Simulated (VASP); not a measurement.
Set up this calculation in VASP 6.6.1, as the native input.

* Task: single point
* Functional: PBE
* Potentials or basis: VASP PAW PBE potentials, release 64 (Nb_sv, C)
* Cutoff: 600 eV
* k mesh: 10 × 10 × 10
* Occupations: gaussian, width 0.012 eV
* Spin: no spin polarisation
* Dipole correction: no
* Further INCAR settings: ALGO = Normal; EDIFF = 1e-06; NBANDS = 16

The structure of NbC lies in POSCAR:

```
NbC
1.0
    0.0000000000      2.2345500000      2.2345500000
    2.2345500000      0.0000000000      2.2345500000
    2.2345500000      2.2345500000      0.0000000000
Nb C
1 1
Direct
    0.0000000000      0.0000000000      0.0000000000
    0.5000000000      0.5000000000      0.5000000000
```

The input as run:

INCAR

```
SYSTEM = NbC
PREC     = Accurate       ! precision mode
ENCUT    = 600            ! plane-wave cutoff, eV
EDIFF    = 1E-6           ! SCF threshold, eV
ISMEAR   = 0              ! smearing method
SIGMA    = 0.012          ! smearing width, eV
LREAL    = .FALSE.        ! projectors in reciprocal space
LASPH    = .TRUE.         ! aspherical terms in the spheres
NELM     = 120            ! most SCF steps
ALGO     = Normal         ! electronic algorithm
ISIF     = 2              ! what is computed and relaxed
LWAVE    = .FALSE.        ! write WAVECAR
LCHARG   = .FALSE.        ! write CHGCAR
GGA      = PE             ! functional
NBANDS   = 16             ! bands
GGA_COMPAT= .FALSE.
```

KPOINTS

```
regular mesh
0
G
  10 10 10
  0 0 0
```

Potentials or basis: VASP PAW PBE potentials, release 64 (Nb_sv, C).

Command:

```sh
$ cat potpaw_PBE.64/Nb_sv/POTCAR potpaw_PBE.64/C/POTCAR > POTCAR
$ mpirun -np 1 vasp_std > vasp.out
```

Results of the run:

```json
{
  "Pressure": "2.5 GPa",
  "Band gap on the k mesh": "zero (an odd number of electrons rules out a gap without spin polarisation)"
}
```

Caveat: an odd number of electrons without spin polarisation forces a metal; a magnetic or distorted state may lie lower.

Wall time 23 s on 1 thread of Intel(R) Xeon(R) Platinum 8259CL CPU @ 2.50GHz (Skylake/Cascade Lake), with other jobs on the host, peak memory 0.16 GiB.
